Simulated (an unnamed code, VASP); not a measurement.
**V: VASP beside the unnamed code**

INCAR

```
SYSTEM = V
PREC = Accurate ; ENCUT = 500
EDIFF = 1E-6 ; ISMEAR = -1
SIGMA = 0.05 ; LREAL = .False.
LASPH = .True. ; NELM = 200
ALGO = Normal ; ISIF = 2
LWAVE = .False. ; LCHARG = .True.
ISPIN = 2 ; MAGMOM = 2
LORBIT = 11 ; LMAXMIX = 4
GGA = PE ; LELF = .True.
LVHAR = .True. ; NBANDS = 16
GGA_COMPAT = .False.
```

File KPOINTS:

```
regular mesh
0
Gamma
  11 11 11
  0 0 0
```

File POSCAR:

```
V
1.0
   -1.5136500000      1.5136500000      1.5136500000
    1.5136500000     -1.5136500000      1.5136500000
    1.5136500000      1.5136500000     -1.5136500000
V
1
Direct
    0.0000000000      0.0000000000      0.0000000000
```

Input for the unnamed code:

```yaml
crystal:
  lattice:
    - [-1.51365, 1.51365, 1.51365]
    - [1.51365, -1.51365, 1.51365]
    - [1.51365, 1.51365, -1.51365]
  atoms:
    - { symbol: V, position: [0.0, 0.0, 0.0], spin: 2.0 }
magnetization:
  spin_polarized: true
hamiltonian:
  xc: pbe
  pseudopotentials: { kind: paw }
basis:
  ecutwfc: 420
kpoints:
  mp_grid: { grid: [11, 11, 11] }
scf:
  occupations: { method: fermi_dirac, width: 0.05 }
  lower_state_search: "off"
  algorithm: density_mixing
  max_iter: 30
  mixing: { algorithm: broyden, beta: 0.4, beta_mag: 0.4, spin_hold: "off" }
output:
  forces: true
  stress: true
```

Alike in both runs: task single point; functional PBE; k mesh 11 × 11 × 11; occupations fermi-dirac, width 0.05 eV; collinear spin.

```csv
,VASP,unnamed code
version,VASP 6.6.1,unnamed code
potentials or method,"VASP PAW PBE potentials, release 64 (V_sv)","PAW, plane waves, scalar-relativistic"
plane-wave cutoff (eV),500,420
valence electrons in the cell,13,13
```

VASP gave:

- pressure (GPa): -4.9
- net moment per atom (μB): 0.00

Task: Which values does the unnamed code return?

Result: Pressure (GPa): -5.0; net moment per atom (μB): 0.00.

The functional is the same, so the differences come from potentials, cutoffs and numerics. The unnamed code's warnings: magnetization residual over threshold, seeded moment not kept, stability check not made.

Run times:

|  | VASP | unnamed code |
| --- | --- | --- |
| wall time | not given | 1.5 s |
| run on | 1 core | 2 threads |
| processor | Intel Xeon 8259CL | Arm Neoverse V2 |
| launch command | `mpirun -np 1 vasp_std > vasp.out` | `dft run input.yaml --threads 2 --pin off --max-ram 5120MiB --backend cpu --events-out ev --progress --plain --runs-dir out` |

Each time is that of a single run on a host shared with other jobs, which can slow it. A run may also have computed things that aren't shown. The unnamed code was a development build. These times show the scale of the cost.
